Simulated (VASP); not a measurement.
Set up this calculation in VASP 6.6.1, as the native input.

```yaml
Task: single point
Functional: PBE
Potentials_or_basis: VASP PAW PBE potentials, release 64 (Ti_sv, Ga_d)
Cutoff: 500 eV
k_mesh: 3 × 3 × 3
Occupations: gaussian, width 0.2 eV
Spin: no spin polarisation
Dipole_correction: no
Further_INCAR_settings: ALGO = Normal; EDIFF = 1e-06; NBANDS = 54
```

The structure of TiGa6 lies in POSCAR:

```
TiGa6
1.0
    2.7651416405      1.5964552705      4.9325710263
   -2.7651416405      1.5964552705      4.9325710263
    0.0000000000     -3.1929105409      4.9325710263
Ti Ga
1 6
Direct
    0.0000000000      0.0000000000      0.0000000000
    0.8190902088      0.8190902088      0.8190902088
    0.1809097912      0.1809097912      0.1809097912
    0.5000000000      0.5000000000      0.0000000000
    0.0000000000      0.5000000000      0.5000000000
    0.5000000000      0.0000000000      0.5000000000
    0.5000000000      0.5000000000      0.5000000000
```

The cell was generated, and may not be a known phase.

One way to write it, as run:

INCAR

```
SYSTEM = TiGa6
ALGO     = Normal         ! electronic algorithm
EDIFF    = 1E-6           ! SCF threshold, eV
ENCUT    = 500            ! plane-wave cutoff, eV
GGA      = PE             ! functional
GGA_COMPAT= .False.      
ISIF     = 2              ! what is computed and relaxed
ISMEAR   = 0              ! smearing method
LASPH    = .True.         ! aspherical terms in the spheres
LCHARG   = .False.        ! write CHGCAR
LREAL    = .False.        ! projectors in reciprocal space
LWAVE    = .False.        ! write WAVECAR
NBANDS   = 54             ! bands
NELM     = 120            ! most SCF steps
PREC     = Accurate       ! precision mode
SIGMA    = 0.2            ! smearing width, eV
```

KPOINTS

```
k-points
0
Gamma
  3 3 3
  0 0 0
```

Potentials or basis: VASP PAW PBE potentials, release 64 (Ti_sv, Ga_d).

Command:

```console
$ cat potpaw_PBE.64/Ti_sv/POTCAR potpaw_PBE.64/Ga_d/POTCAR > POTCAR
$ mpirun -np 1 vasp_std > vasp.out
```

It gave:

The pressure is 0.2 GPa. The largest force is 0.003 eV/Å and the band gap on the k mesh is zero (bands 45 and 46 overlap by 0.84 eV).

Caveat: the k points lie up to 0.46 Å⁻¹ apart, too coarse for converged energies and pressures of a metal.

It took 97 s on 1 thread of Intel(R) Xeon(R) Processor (Emerald Rapids), with other jobs on the host, peak memory 0.32 GiB.
